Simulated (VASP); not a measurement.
The system is Si2Ge.

```xyz
6
Lattice="3.8990 0.0000 0.0000 -1.9495 3.3766 0.0000 0.0000 0.0000 9.5422" Properties=species:S:1:pos:R:3 pbc="T T T"
Si    1.9495    1.1255    5.1546
Si    0.0000    2.2511    2.0335
Si    0.0000    2.2511    4.3875
Si    1.9495    1.1255    7.5087
Ge    0.0000    0.0000    8.3145
Ge    0.0000    0.0000    1.2277
```

Base run:

```yaml
Program: VASP 6.6.1
Functional: PBE
Potentials_or_basis: VASP PAW PBE potentials, release 64 (Si, Ge_d)
Cutoff: 500 eV
k_mesh: 6 × 6 × 2, shifted
Occupations: gaussian, width 0.01 eV
Spin: no spin polarisation
```

Its results: band gap on the k mesh 0.81 eV (least direct gap 1.25 eV); pressure 1.9 GPa; largest force 0.070 eV/Å.

Q: The run is repeated on the same cell with these changes: functional from PBE to r2SCAN; cutoff from 500 eV to 550 eV; k mesh from 6 × 6 × 2, shifted to 6 × 6 × 2, through Γ. What comes out?

A: Band gap on the k mesh 0.91 eV (least direct gap 1.57 eV); pressure -0.1 GPa; largest force 0.020 eV/Å.

Several settings changed at once.

Caveats: a shifted mesh leaves out Γ, where band edges can lie (at least some runs); the PAW data sets were made with another functional, which shifts forces and pressure a little (at least some runs).

A k mesh can miss the band edges.

Wall-clock times with 6 atoms in the input: PBE single point, 32 s on one MPI rank of Intel Xeon 8481C; r2SCAN single point, 3.1 min on one MPI rank of AMD EPYC (Zen 3). Launch command: `mpirun -np 1 vasp_std > vasp.out`. The times give a sense of scale, and aren't a controlled comparison. The hosts were shared with other jobs.
